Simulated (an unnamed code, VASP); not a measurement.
WS2 in VASP and in the unnamed code

The input INCAR:

```
SYSTEM = WS2
ALGO = Normal
EDIFF = 1E-6
ENCUT = 500
GGA = PS
GGA_COMPAT = .FALSE.
ISIF = 2
ISMEAR = 0
IVDW = 12
LASPH = .TRUE.
LCHARG = .TRUE.
LDAU = .TRUE.
LDAUJ = 0 0
LDAUL = 2 -1
LDAUPRINT = 1
LDAUTYPE = 2
LDAUU = 6 0
LELF = .TRUE.
LMAXMIX = 4
LREAL = .FALSE.
LVHAR = .TRUE.
LWAVE = .FALSE.
NBANDS = 20
NELM = 200
PREC = Accurate
SIGMA = 0.05
```

File KPOINTS:

```
k-points
0
G
  12 12 2
  0 0 0
```

Contents of POSCAR:

```
WS2
1.0
    3.1761078243      0.0000000000      0.0000000000
   -1.5880539122      2.7505900610      0.0000000000
    0.0000000000      0.0000000000     17.2203925926
W S
1 2
Direct
    0.3346225338      0.6692450676      0.0000000000
    0.6629703689      0.3259407377      0.9071511715
    0.6629703689      0.3259407377      0.0928488285
```

Input for the unnamed code:

```yaml
crystal:
  lattice:
    - [3.1761078243, 0.0, 0.0]
    - [-1.5880539122, 2.750590061, 0.0]
    - [0.0, 0.0, 17.2203925926]
  atoms:
    - { symbol: W, position: [0.3346225338, 0.6692450676, 0.0] }
    - { symbol: S, position: [0.6629703689, 0.3259407377, 0.9071511715] }
    - { symbol: S, position: [0.6629703689, 0.3259407377, 0.0928488285] }
kpoints:
  mp_grid: { grid: [12, 12, 2] }
hamiltonian:
  xc: pbesol
  pseudopotentials: { kind: paw, paw: { folder: soft_1 } }
  dispersion: d3bj
  hubbard: { sites: [{ species: W, l: d, u_eff: 6.0 }], double_counting: fll }
scf:
  occupations: { method: gaussian, width: 0.05 }
output:
  forces: true
  eigenvalues: true
  stress: true
```

Alike in both runs: task single point; functional PBEsol; dispersion D3(BJ); k mesh 12 × 12 × 2; occupations gaussian, width 0.05 eV; no spin polarisation; Hubbard terms W d U = 6.0 eV.

```csv
,VASP,unnamed code
version,VASP 6.6.1,unnamed code
potentials or method,"VASP PAW PBE potentials, release 64 (W_sv, S)","scalar-relativistic, plane waves, PAW"
plane-wave cutoff (eV),500,420
valence electrons in the cell,26,26
```

The unnamed code gave:

| Quantity | Value |
| --- | --- |
| gap on the k mesh at the Fermi level (eV) | 1.46 |
| rms of the force components (eV/Å) | 0.445 |

Which values does VASP return?

gap on the k mesh at the Fermi level (eV): 1.78; rms of the force components (eV/Å): 0.257.

VASP's potentials were made for PBE, not for PBEsol, and the unnamed code warns of the same on its side. The programs project onto different local orbitals, so the same U acts differently, and such runs can settle in different states. Atom by atom the forces differ by 0.265 eV/Å (rms over components).

Spin-orbit coupling is off throughout.

Run times:

- unnamed code: 9.7 s of wall time on 1 thread of an AMD EPYC 9R45 (Zen 5), started by `dft run input.yaml --threads 1 --pin off --max-ram 2048MiB --backend cpu --events-out ev --progress --plain --runs-dir out`.

Each time is that of a single run on a host shared with other jobs, which can slow it. A run may also have computed things that aren't shown. The unnamed code was a development build. These times show the scale of the cost.
